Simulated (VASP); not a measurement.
Write the native input for VASP 6.6.1 that does the following.

| Quantity | Value |
| --- | --- |
| Task | single point |
| Functional | r2SCAN |
| Potentials or basis | VASP PAW PBE potentials, release 64 (Zn, Se) |
| Cutoff | 440 eV |
| k mesh | 8 × 8 × 1 |
| Occupations | tetrahedron |
| Spin | no spin polarisation |
| Dipole correction | yes |
| Further INCAR settings | ALGO = Normal; EDIFF = 1e-06; NBANDS = 26 |

ZnSe, a slab with vacuum:

```
Zn Se
1.0
     4.02737    0.00000    0.00000
     0.00000    4.02737    0.00000
     0.00000    0.00000   30.00000
Zn Se
2 2
Direct
  0.00000 0.00000 0.50000
  0.50000 0.50000 0.50000
  0.00000 0.50000 0.55044
  0.50000 0.00000 0.44956
```

These files were run (other wordings do the same):

POSCAR

```
ZnSe
1.0
    4.0273728829      0.0000000000      0.0000000000
    0.0000000000      4.0273728829      0.0000000000
    0.0000000000      0.0000000000     30.0000000000
Zn Se
2 2
Direct
    0.0000000000      0.0000000000      0.5000000000
    0.5000000000      0.5000000000      0.5000000000
    0.0000000000      0.5000000000      0.5504390380
    0.5000000000      0.0000000000      0.4495609620
```

INCAR.step1

```
  PREC = Accurate
  ENCUT = 440
  ISMEAR = -4
  SIGMA = 0.02
  LREAL = F
  LASPH = T
  NELM = 120
  LDIPOL = T
  IDIPOL = 3
  DIPOL = 0.5 0.5 0.500
  NBANDS = 26
  GGA = PE
  ALGO = Normal
  EDIFF = 1E-5
  LWAVE = T
  LCHARG = F
  GGA_COMPAT = F
  NELMDL = -8
```

INCAR.step2

```
  PREC = Accurate
  ENCUT = 440
  EDIFF = 1E-6
  ISMEAR = -4
  SIGMA = 0.02
  LREAL = F
  LASPH = T
  NELM = 120
  ALGO = Normal
  ISIF = 2
  LWAVE = F
  LCHARG = F
  LDIPOL = T
  IDIPOL = 3
  DIPOL = 0.5 0.5 0.500
  METAGGA = R2SCAN
  LMIXTAU = T
  NBANDS = 26
  ISTART = 1
  GGA_COMPAT = F
```

KPOINTS

```
regular mesh
0
Gamma
  8 8 1
```

Potentials or basis: VASP PAW PBE potentials, release 64 (Zn, Se).

Launch:

```console
$ cat potpaw_PBE.64/Zn/POTCAR potpaw_PBE.64/Se/POTCAR > POTCAR
$ cp INCAR.step1 INCAR
$ mpirun -np 1 vasp_std > vasp.out
$ cp INCAR.step2 INCAR
$ mpirun -np 1 vasp_std > vasp.out
```

It gave:

```yaml
Largest_force: 0.253 eV/Å
Band_gap_on_the_k_mesh: 2.81 eV
```

Caveat: the PAW data sets were made with another functional, which shifts forces and pressure a little.

It took 38 min on 1 thread of Intel Xeon 8259CL, on a shared host, peak memory 0.5 GiB.
